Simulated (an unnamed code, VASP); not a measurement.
# Two plane-wave programs on Y

POSCAR

```
Y
1.0
    0.0000000000      2.4850000000      2.4850000000
    2.4850000000      0.0000000000      2.4850000000
    2.4850000000      2.4850000000      0.0000000000
Y
1
Direct
    0.0000000000      0.0000000000      0.0000000000
```

Contents of INCAR.step1:

```
  PREC = Accurate
  ENCUT = 600
  ISMEAR = 0
  SIGMA = 0.1
  LREAL = F
  LASPH = T
  NELM = 80
  GGA = PE
  ALGO = Normal
  EDIFF = 1E-4
  LWAVE = T
  LCHARG = F
```

INCAR.step2

```
  PREC = Accurate
  ENCUT = 600
  EDIFF = 1E-6
  ISMEAR = 0
  SIGMA = 0.1
  LREAL = F
  LASPH = T
  NELM = 80
  ALGO = Normal
  ISIF = 3
  LWAVE = F
  LCHARG = F
  METAGGA = R2SCAN
  LMIXTAU = T
  IBRION = 2
  NSW = 100
  EDIFFG = -0.01
  ISTART = 1
```

The input KPOINTS:

```
regular mesh
0
Gamma
  20 20 20
```

Input for the unnamed code:

```yaml
crystal:
  lattice:
    - [0.0, 2.485, 2.485]
    - [2.485, 0.0, 2.485]
    - [2.485, 2.485, 0.0]
  atoms:
    - { symbol: "Y", position: [0.0, 0.0, 0.0] }
basis:
  ecutwfc: 500
kpoints:
  mp_grid: { grid: [20, 20, 20] }
hamiltonian:
  xc: r2scan
scf:
  occupations: { method: gaussian, width: 0.1 }
output:
  forces: true
  stress: true
  eigenvalues: true
relax:
  adjacent_minimum: "off"
  f_tol: 0.01
  max_steps: 80
  cell: { stress_tol: 0.05 }
```

Alike in both runs: task relaxation of cell and atoms; functional r2SCAN; k mesh 20 × 20 × 20; occupations gaussian, width 0.1 eV; no spin polarisation.

|  | VASP | unnamed code |
| --- | --- | --- |
| version | VASP 6.6.1 | unnamed code |
| potentials or method | VASP PAW PBE potentials, release 64 (Y_sv) | scalar-relativistic, plane waves, PAW |
| plane-wave cutoff (eV) | 600 | 500 |
| valence electrons in the cell | 11 | 11 |

```csv
,VASP,unnamed code,unnamed code less VASP
"gap on the k mesh at the Fermi level, each at its own relaxed structure (eV)",none,none,-
relaxed volume (Å³/atom),33.23,33.16,-0.072
relaxed length of the cell vector where the two differ most in proportion (Å),3.609,3.606,-0.0026
```

VASP's potentials were made for PBE, not for r2SCAN. A gap of «none» marks a metal or a gap that the smearing closes.
